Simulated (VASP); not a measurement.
S, 2 atoms in the cell. Symmetry: Fd-3m, No. 227, cubic system. Conventional cell: a = 5.753 Å, b = 5.753 Å, c = 5.753 Å, α = 90.00°, β = 90.00°, γ = 90.00°. S (site symmetry -43m) has 4 S at 2.49 Å within 3.3 Å. This isn't the form of S at room conditions, which is orthorhombic, of S8 rings.

- Program: VASP 6.6.1
- Task: electric field gradients
- Functional: PBE
- Potentials or basis: VASP PAW PBE potentials, release 64 (S)
- Cutoff: 520 eV
- k mesh: 12 × 12 × 12
- Occupations: fermi-dirac, width 0.05 eV
- Spin: no spin polarisation
- Dipole correction: no
- Further INCAR settings: ALGO = Normal; EDIFF = 1e-08; NBANDS = 13

Potentials or basis: VASP PAW PBE potentials, release 64 (S).

Launch:

```sh
$ cat potpaw_PBE.64/S/POTCAR > POTCAR
$ mpirun -np 1 vasp_std > vasp.out
```

Hardware: 1 thread of Intel Xeon 8259CL, with other jobs on the host.

Task: How long does it take, and how much memory?

Result: Wall time 36 s on 1 thread of Intel Xeon 8259CL, with other jobs on the host, peak memory 0.18 GiB. Counts: scf iterations 12, k points 72.
